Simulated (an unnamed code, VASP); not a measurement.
## NaH: VASP beside the unnamed code

```xyz
2
Lattice="2.9636 -0.1560 -0.1560 -0.1560 2.9636 -0.1560 -0.1560 -0.1560 2.9636" Properties=species:S:1:pos:R:3 pbc="T T T"
Na    0.0000    0.0000    0.0000
H     1.3258    1.3258    1.3258
```

Alike in both runs: task single point; functional LDA; k mesh 12 × 12 × 12; occupations gaussian, width 0.05 eV; no spin polarisation.

|  | VASP | unnamed code |
| --- | --- | --- |
| version | VASP 6.6.1 | unnamed code |
| potentials or method | VASP PAW LDA potentials, release 64 (Na_pv, H) | scalar-relativistic, plane waves, PAW |
| plane-wave cutoff (eV) | 520 | 420 |
| valence electrons in the cell | 8 | 10 |

The unnamed code gave:

- gap on the k mesh at the Fermi level (eV): 0.83
- least direct gap on the mesh (eV): 4.19
- pressure (GPa): -1.4

Question: Estimate VASP's values.

Answer: gap on the k mesh at the Fermi level (eV): 0.83; least direct gap on the mesh (eV): 4.18; pressure (GPa): -1.4.

LDA's correlation is that of Perdew and Zunger in VASP and of Perdew and Wang (1992) in the unnamed code. VASP's potentials hold 8 valence electrons a cell and the unnamed code's 10, so a difference there can come from the potentials and not from the codes.

How long it took:

|  | VASP | unnamed code |
| --- | --- | --- |
| wall time | not given | 3.3 s |
| run on | 1 core | 1 thread |
| processor | Intel Xeon Platinum 8259CL (Skylake/Cascade Lake) | not recorded |
| launch command | `mpirun -np 1 vasp_std > vasp.out` | `dft run input.yaml --threads 1 --pin off --max-ram 1228MiB --backend cpu --events-out ev --progress --plain --runs-dir out` |

Each time is that of a single run on a host shared with other jobs, which can slow it. A run may also have computed things that aren't shown. The unnamed code was a development build.
